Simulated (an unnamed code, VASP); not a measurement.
## One calculation of Ga, two programs

```
Ga
1.0
     1.47844   -4.14473    0.00000
     1.47844    4.14473    0.00000
     0.00000    0.00000    3.23217
Ga
2
Direct
  0.13300 0.86700 0.75000
  0.86700 0.13300 0.25000
```

Alike in both runs: task single point; functional PBE0; k mesh 6 × 6 × 4; occupations fermi-dirac, width 0.05 eV; no spin polarisation.

```csv
,VASP,unnamed code
version,VASP 6.6.1,unnamed code
potentials or method,"VASP PAW PBE potentials, release 64 (Ga_d)",unnamed-code PAW
plane-wave cutoff (eV),520,420
valence electrons in the cell,26,26
```

VASP gave:

| Quantity | Value |
| --- | --- |
| gap on the k mesh at the Fermi level (eV) | none |
| pressure (GPa) | -4.1 |
| traceless stress, the component that is largest in VASP (GPa) | 5.08 |
| rms of the force components (eV/Å) | 0.257 |

Q: Which values does the unnamed code return?

A: gap on the k mesh at the Fermi level (eV): none; pressure (GPa): -4.2; traceless stress, the component that is largest in VASP (GPa): 4.88; rms of the force components (eV/Å): 0.255.

Atom by atom the forces differ by 0.002 eV/Å (rms over components). A gap of «none» marks a metal or a gap that the smearing closes.

The k mesh is coarse, so the values compare programs but aren't converged.

How long it took:

- unnamed code: 135 s of wall time on 2 threads of an Intel Xeon at 2.5 GHz (Skylake/Cascade Lake), started by `dft run input.yaml --threads 2 --pin off --max-ram 5632MiB --backend cpu --events-out ev --progress --plain --runs-dir out`.

Each time is that of a single run on a host shared with other jobs, which can slow it. A time includes anything else that the run computed. The unnamed code was a development build. These times show the scale of the cost.
